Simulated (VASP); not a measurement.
# HfO2 (Fm-3m) in VASP: notebook

Aim: see how the results for HfO2 move with the level of theory and the settings. Levels: PBEsol+D3(BJ), revPBE+D3(BJ), PBE. Tasks: elastic constants, phonons, vibrations by perturbation theory.

All numbers are computed with VASP 6.6.1; they aren't measurements. Logs are shortened: lines on timing, memory, paths and dates and some standing lists are left out, and cuts for length are marked.

## (1) The cell of the first run

The structure is cubic, space group Fm-3m (No. 225). Conventional cell: a = 5.115 Å, b = 5.115 Å, c = 5.115 Å, α = 90.00°, β = 90.00°, γ = 90.00°. Within 2.9 Å of Hf (site symmetry m-3m) lie 8 O at 2.21 Å. Within 2.9 Å of O (site symmetry -43m) lie 4 Hf at 2.21 Å and 6 O at 2.56 Å.

## (2) Elastic constants, PBEsol+D3(BJ)

Input file INCAR:

```
SYSTEM = HfO2
PREC = Accurate ; ENCUT = 600
EDIFF = 1E-8 ; ISMEAR = 0
SIGMA = 0.01 ; LREAL = .False.
LASPH = .True. ; NELM = 100
ALGO = Normal ; ISIF = 3
LWAVE = .False. ; LCHARG = .False.
GGA = PS ; IVDW = 12
NBANDS = 18 ; IBRION = 6
NFREE = 2 ; POTIM = 0.015
NSW = 1
```

Input file KPOINTS:

```
Automatic mesh
0
Gamma
  8 8 8
  0 0 0
```

Input file POSCAR:

```
HfO2
1.0
    0.0000000000      2.5575000000      2.5575000000
    2.5575000000      0.0000000000      2.5575000000
    2.5575000000      2.5575000000      0.0000000000
Hf O
1 2
Direct
    0.0000000000      0.0000000000      0.0000000000
    0.7500000000      0.7500000000      0.7500000000
    0.2500000000      0.2500000000      0.2500000000
```

Potentials or basis: VASP PAW PBE potentials, release 64 (Hf_pv, O).

Started as:

```console
cat potpaw_PBE.64/Hf_pv/POTCAR potpaw_PBE.64/O/POTCAR > POTCAR
mpirun -np 1 vasp_std > vasp.out
```

OUTCAR:

```text
SYSTEM = HfO2
   PREC = Accurate
   ENCUT = 600
   EDIFF = 1E-8
   ISMEAR = 0
   LREAL = .False.
   LASPH = .True.
   NELM = 100
   ISIF = 3
   GGA = PS
   IVDW = 12
   IBRION = 6
   NFREE = 2
   POTIM = 0.015
   NSW = 1
 IVDW          = 12

 ion  position               nearest neighbor table
   1  0.000  0.000  0.000-   2 2.21   2 2.21   2 2.21   2 2.21   3 2.21   3 2.21   3 2.21   3 2.21

   2  0.750  0.750  0.750-   1 2.21   1 2.21   1 2.21   1 2.21
   3  0.250  0.250  0.250-   1 2.21   1 2.21   1 2.21   1 2.21

  LATTYP: Found a face centered cubic cell.
 ALAT       =     5.1150000000

  Lattice vectors:

 A1 = (   0.0000000000,   2.5575000000,   2.5575000000)
 A2 = (   2.5575000000,   0.0000000000,   2.5575000000)
 A3 = (   2.5575000000,   2.5575000000,   0.0000000000)

Analysis of symmetry for initial positions (statically):
=====================================================================
 Subroutine PRICEL returns:
 Original cell was already a primitive cell.

 Routine SETGRP: Setting up the symmetry group for a
 face centered cubic supercell.

 Subroutine GETGRP returns: Found 48 space group operations
[... 9 lines left out ...]

 Routine SETGRP: Setting up the symmetry group for a
 face centered cubic supercell.

 Subroutine GETGRP returns: Found 48 space group operations
[... 11 lines left out ...]
                                     Primitive cell

  volume of cell :      33.4562

  direct lattice vectors                    reciprocal lattice vectors
     0.000000000  2.557500000  2.557500000    -0.195503421  0.195503421  0.195503421
     2.557500000  0.000000000  2.557500000     0.195503421 -0.195503421  0.195503421
     2.557500000  2.557500000  0.000000000     0.195503421  0.195503421 -0.195503421

  length of vectors
     3.616851186  3.616851186  3.616851186     0.338621859  0.338621859  0.338621859

  position of ions in fractional coordinates (direct lattice)
     0.000000000  0.000000000  0.000000000
     0.750000000  0.750000000  0.750000000
     0.250000000  0.250000000  0.250000000

  ion indices of the primitive-cell ions
   primitive index   ion index
                 1           1
                 2           2
                 3           3

----------------------------------------------------------------------------------------

 KPOINTS: Automatic mesh

Automatic generation of k-mesh.
 Grid dimensions read from file:
 generate k-points for:    8    8    8

 Generating k-lattice:

  Cartesian coordinates                     Fractional coordinates (reciprocal lattice)
    -0.024437928  0.024437928  0.024437928     0.125000000  0.000000000  0.000000000
     0.024437928 -0.024437928  0.024437928     0.000000000  0.125000000  0.000000000
     0.024437928  0.024437928 -0.024437928     0.000000000  0.000000000  0.125000000

  Length of vectors
     0.042327732  0.042327732  0.042327732

  Shift w.r.t. Gamma in fractional coordinates (k-lattice)
     0.000000000  0.000000000  0.000000000

 Subroutine IBZKPT returns following result:
 ===========================================

 Found     29 irreducible k-points:

 Following reciprocal coordinates:
            Coordinates               Weight
  0.000000  0.000000  0.000000      1.000000
  0.125000  0.000000  0.000000      8.000000
  0.250000  0.000000  0.000000      8.000000
  0.375000  0.000000  0.000000      8.000000
  0.500000  0.000000  0.000000      4.000000
  0.125000  0.125000  0.000000      6.000000
[... 16 lines left out ...]
  0.500000  0.250000  0.125000     48.000000
 -0.375000  0.250000  0.125000     24.000000
[... 38 lines left out ...]
     AMIX     =   0.40;   BMIX     =  1.00
     AMIX_MAG =   1.60;   BMIX_MAG =  1.00
  volume/ion in A,a.u.               =      11.15        75.26
  Fermi-wavevector in a.u.,A,eV,Ry     =   1.423607  2.690227 27.574337  2.026657
  Thomas-Fermi vector in A             =   2.544186
   LORBIT       =      0    0 simple, 1 ext, 2 COOP (PROOUT), +10 PAW based schemes
   GGA     = PS    functional components
   LHFCALC =     F    Hartree Fock is set to
   AEXX    =    0.0000 exact exchange contribution
   IVDW    =    12    specifies the selected vdW correction
   LEPSILON=     F    determine dielectric tensor
   LRPA    =     F    only Hartree local field effects (RPA)
 finite differences with symmetry
 non-spin polarized calculation
 Gauss-broadening in eV      SIGMA  =   0.01
  energy-cutoff  :      600.00
  volume of cell :       33.46
 maximum number of plane-waves:      1139
 NGX is ok and might be reduce to    30
   NGX = 15   NGY = 15   NGZ = 15

--------------------------------------- Ionic step        1  -------------------------------------------

 number of electron      21.9999993 magnetization

 Free energy of the ion-electron system (eV)
  ---------------------------------------------------
  ext. energy  EPLUGINS =         0.00000000
  ---------------------------------------------------
  free energy    TOTEN  =       -31.56308808 eV

  energy without entropy =      -31.56308808  energy(sigma->0) =      -31.56308808

------------------------ aborting loop because EDIFF is reached ----------------------------------------

 Edisp (eV)   -0.66261

 E8    (eV) :    -0.4461
[... 108 lines left out ...]
  FREE ENERGIE OF THE ION-ELECTRON SYSTEM (eV)
  ---------------------------------------------------
  free  energy   TOTEN  =       -32.2667051299 eV

  energy  without entropy=      -32.2667051299  energy(sigma->0) =      -32.26670513

[... ionic steps 4 to 14 ...]

--------------------------------------- Ionic step       15  -------------------------------------------

 number of electron      21.9999994 magnetization

------------------------ aborting loop because EDIFF is reached ----------------------------------------
[... 77 lines left out ...]
--------------------------------------- Ionic step       17  -------------------------------------------

 number of electron      21.9999995 magnetization

 Free energy of the ion-electron system (eV)
  ---------------------------------------------------
  ext. energy  EPLUGINS =         0.00000000
  ---------------------------------------------------
  free energy    TOTEN  =       -31.56202659 eV

  energy without entropy =      -31.56202659  energy(sigma->0) =      -31.56202659

 E-fermi :   4.0019     XC(G=0): -11.9632

 val. band max:        3.9049725763   @ k =   0.0000   0.5000   0.5000
 cond. band min:       7.5085487967   @ k =   0.0000   0.5000   0.5000
 fundamental gap:      3.6035762204
 Fermi energy:         4.0018781741

 k-point     1 :       0.0000    0.0000    0.0000
  band No.  band energies     occupation
      1     -25.8431      2.00000
      2     -25.8409      2.00000
      3     -25.8387      2.00000
      4     -14.6171      2.00000
      5     -11.6520      2.00000
      6      -1.3501      2.00000
[... 481 lines left out ...]
      5     -12.5429      2.00000
      6      -0.8801      2.00000
[... 10 lines left out ...]
     17      14.5556      0.00000
     18      16.4286      0.00000

 [... further k-points ...]

------------------------ aborting loop because EDIFF is reached ----------------------------------------

 Edisp (eV)   -0.66261

 E8    (eV) :    -0.4461
[... 26 lines left out ...]
  FREE ENERGIE OF THE ION-ELECTRON SYSTEM (eV)
  ---------------------------------------------------
  free  energy   TOTEN  =       -32.2246334528 eV

  energy  without entropy=      -32.2246334528  energy(sigma->0) =      -32.22463345

 INTERNAL STRAIN TENSORS FROM STRAINED CELLS
 ============================================

 INTERNAL STRAIN TENSOR FOR ION    1 for displacements in x,y,z  (eV/Angst):
          X           Y           Z          XY          YZ          ZX
  --------------------------------------------------------------------------------
  x     0.00000    -0.00000    -0.00000     0.00000     0.00000    -0.00000
  y     0.00000     0.00000     0.00000    -0.00000     0.00000    -0.00000
  z    -0.00000     0.00000     0.00000    -0.00000    -0.00000     0.00000

 INTERNAL STRAIN TENSORS FROM DISPLACED ATOMS
 ============================================

 INTERNAL STRAIN TENSOR FOR ION    1 for displacements in x,y,z  (eV/Angst):
          X           Y           Z          XY          YZ          ZX
  --------------------------------------------------------------------------------
  x     0.00000     0.00000     0.00000     0.00000     0.00000     0.00000
  y     0.00000     0.00000     0.00000     0.00000     0.00000     0.00000
  z     0.00000     0.00000     0.00000     0.00000     0.00000     0.00000

 INTERNAL STRAIN TENSOR FOR ION    3 for displacements in x,y,z  (eV/Angst):
          X           Y           Z          XY          YZ          ZX
  --------------------------------------------------------------------------------
  x     0.00000     0.00000     0.00000     0.00000    -5.06912     0.00000
  y     0.00000     0.00000     0.00000     0.00000     0.00000    -5.06912
  z     0.00000     0.00000     0.00000    -5.06912     0.00000     0.00000

 Eigenvectors and eigenvalues of the dynamical matrix
 ----------------------------------------------------

   1 f  =   16.207430 THz   101.834284 2PiTHz  540.621663 cm-1    67.028513 meV
             X         Y         Z           dx          dy          dz
      0.000000  0.000000  0.000000     0.000000   -0.000000   -0.000000
      3.836250  3.836250  3.836250     0.000000   -0.000000   -0.707107
      1.278750  1.278750  1.278750    -0.000000    0.000000    0.707107
[... 43 lines left out ...]
   9 f/i=    0.003908 THz     0.024555 2PiTHz    0.130357 cm-1     0.016162 meV
             X         Y         Z           dx          dy          dz
      0.000000  0.000000  0.000000    -0.619883    0.680596    0.000650
      3.836250  3.836250  3.836250    -0.185958    0.204172    0.000195
      1.278750  1.278750  1.278750    -0.185958    0.204172    0.000195

--------------------------------------------------------------------------------------------------------

 ELASTIC MODULI CONTR FROM IONIC RELAXATION (kBar)
 Direction    XX          YY          ZZ          XY          YZ          ZX
 --------------------------------------------------------------------------------
 XX           0.0000      0.0000      0.0000      0.0000      0.0000      0.0000
 YY           0.0000      0.0000      0.0000      0.0000      0.0000      0.0000
 ZZ           0.0000      0.0000      0.0000      0.0000      0.0000      0.0000
 XY           0.0000      0.0000      0.0000   -143.1137      0.0000      0.0000
 YZ           0.0000      0.0000      0.0000      0.0000   -143.1137     -0.0000
 ZX           0.0000      0.0000      0.0000      0.0000     -0.0000   -143.1137
 --------------------------------------------------------------------------------

 TOTAL ELASTIC MODULI (kBar)
 Direction    XX          YY          ZZ          XY          YZ          ZX
 --------------------------------------------------------------------------------
 XX        5222.6254    712.7424    712.7424      0.0000      0.0000      0.0000
 YY         712.7424   5222.6254    712.7424     -0.0000      0.0000     -0.0000
 ZZ         712.7424    712.7424   5222.6254      0.0000     -0.0000     -0.0000
 XY           0.0000     -0.0000      0.0000    598.4455      0.0000      0.0000
 YZ           0.0000      0.0000     -0.0000      0.0000    598.4455     -0.0000
 ZX           0.0000     -0.0000     -0.0000      0.0000     -0.0000    598.4455
 --------------------------------------------------------------------------------
```

It took 15 min on 1 thread of Intel Xeon 6975P-C, shared host; peak memory 0.36 GiB.

What came out:

* Elastic constants C11, C12, C44: 505, 54, 60 GPa
* Voigt bulk modulus: 205 GPa
* Highest phonon frequency at Γ, LO-TO splitting left out: 541 cm⁻¹
* Dispersion energy per atom: -0.221 eV

Phonon frequencies in cm⁻¹ (negative: imaginary):
| q point | frequencies |
| --- | --- |
| (0.000, 0.000, 0.000) | 0 0 0 185 185 185 541 541 541 |

Elastic tensor in Voigt notation (GPa, in the Cartesian axes of the cell as first typed):
```
505  54  54   0   0   0
 54 505  54   0   0   0
 54  54 505   0   0   0
  0   0   0  60   0   0
  0   0   0   0  60   0
  0   0   0   0   0  60
```

Clamped-ion elastic tensor (GPa):
```
505  54  54   0   0   0
 54 505  54   0   0   0
 54  54 505   0   0   0
  0   0   0  74   0   0
  0   0   0   0  74   0
  0   0   0   0   0  74
```

Note on the elastic constants: the cell is under a tension of 17.0 GPa (a pressure of −17.0 GPa), the mean of the first three numbers on the first "in kB" line of OUTCAR. By convention, VASP's IBRION = 6 tables give the curvature of the energy in logarithmic strain, while the moduli and stability follow from the slopes of stress against strain. In a stressed cell the two differ by the pressure in the nine constants of the upper-left block (C11, C12, …, C33). So 17.0 GPa was taken from those nine, and the others, such as C44, are unchanged. That makes C11 505 GPa in place of 522, and the Voigt bulk modulus 205 GPa in place of 222. The table in the OUTCAR excerpt is as VASP printed it.

Caveat: the cell is under stress, which shifts elastic constants; three body term missing; the PAW data sets were made with another functional, which shifts forces and pressure a little; spin-orbit coupling is left out, which moves the levels of the heavy elements.

(Part 1 of 2 ends here.)
